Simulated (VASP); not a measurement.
Write the native input for VASP 6.6.1 that does the following.

```
Task                   : single point
Functional             : PBE
Potentials or basis    : VASP PAW PBE potentials, release 64 (Mn_sv, O_h)
Cutoff                 : 1340 eV
k mesh                 : 8 × 8 × 8
Occupations            : gaussian, width 0.05 eV
Spin                   : collinear spin, ferromagnetic start
Starting moments       : [4.7, 0.0] μB
Hubbard terms          : Mn d U = 3.9 eV
Dipole correction      : no
Further INCAR settings : ALGO = Normal; EDIFF = 1e-06; NBANDS = 22
```

The structure of MnO lies in POSCAR:

```
MnO
1.0
    0.0000000000      2.2220003343      2.2220003343
    2.2220003343      0.0000000000      2.2220003343
    2.2220003343      2.2220003343      0.0000000000
Mn O
1 1
Direct
    0.0000000000      0.0000000000      0.0000000000
    0.5000000000      0.5000000000      0.5000000000
```

These files were run (other wordings do the same):

INCAR

```
PREC = Accurate
ENCUT = 1340
EDIFF = 1E-6
ISMEAR = 0
SIGMA = 0.05
LREAL = F
LASPH = T
NELM = 200
ALGO = Normal
ISIF = 2
LWAVE = F
LCHARG = F
ISPIN = 2
MAGMOM = 4.7 0
LORBIT = 11
LMAXMIX = 4
LDAU = T
LDAUTYPE = 2
LDAUL = 2 -1
LDAUU = 3.9 0
LDAUJ = 0 0
LDAUPRINT = 1
GGA = PE
NBANDS = 22
GGA_COMPAT = F
```

KPOINTS

```
Automatic mesh
0
Gamma
  8 8 8
```

Potentials or basis: VASP PAW PBE potentials, release 64 (Mn_sv, O_h).

Run with:

```bash
$ cat potpaw_PBE.64/Mn_sv/POTCAR potpaw_PBE.64/O_h/POTCAR > POTCAR
$ mpirun -np 1 vasp_std > vasp.out
```

Results of the run:

```yaml
Pressure: 7.0 GPa
Band_gap_on_the_k_mesh: 0.17 eV (least direct gap 2.73 eV)
Net_moment: 5.00 μB per cell
Site_moments: Mn +4.50; O +0.14 μB
Valence_electrons_inside_the_program's_atomic_spheres: Mn 12.88; O 3.35
```

Caveat: the cell stands under pressure; a cell with one magnetic atom can't hold antiferromagnetic order, which such compounds often take.

Run time: 3.5 min on 1 thread of Intel(R) Xeon(R) Platinum 8259CL CPU @ 2.50GHz (Skylake/Cascade Lake), with other jobs on the host, peak memory 0.33 GiB.
